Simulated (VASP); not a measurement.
Set up this calculation in VASP 6.6.1, as the native input.

```yaml
Task: single point
Functional: PBE
Dispersion: D3(BJ)
Potentials_or_basis: VASP PAW PBE potentials, release 64 (Si, C)
Cutoff: 600 eV
k_mesh: 8 × 8 × 8
Occupations: gaussian, width 0.1 eV
Spin: no spin polarisation
Dipole_correction: no
Further_INCAR_settings: ALGO = Normal; EDIFF = 1e-06; NBANDS = 11
```

The structure of SiC lies in POSCAR:

```
SiC
1.0
    0.0000000000      2.1790000000      2.1790000000
    2.1790000000      0.0000000000      2.1790000000
    2.1790000000      2.1790000000      0.0000000000
Si C
1 1
Direct
    0.0000000000      0.0000000000      0.0000000000
    0.2500000000      0.2500000000      0.2500000000
```

The input as run:

INCAR

```
PREC = Accurate
ENCUT = 600
EDIFF = 1E-6
ISMEAR = 0
SIGMA = 0.1
LREAL = False
LASPH = True
NELM = 120
ALGO = Normal
ISIF = 2
LWAVE = False
LCHARG = False
GGA = PE
IVDW = 12
NBANDS = 11
GGA_COMPAT = False
```

KPOINTS

```
Automatic mesh
0
Gamma
  8 8 8
```

Potentials or basis: VASP PAW PBE potentials, release 64 (Si, C).

Launch:

```sh
$ cat potpaw_PBE.64/Si/POTCAR potpaw_PBE.64/C/POTCAR > POTCAR
$ mpirun -np 1 vasp_std > vasp.out
```

Results of the run:

```yaml
Pressure: -1.6 GPa
Band_gap_on_the_k_mesh: 1.36 eV (least direct gap 4.54 eV)
Dispersion_energy_per_atom: -0.301 eV
```

It took 13 s on 1 thread of Intel Xeon 8481C, with other jobs on the host, peak memory 0.16 GiB.
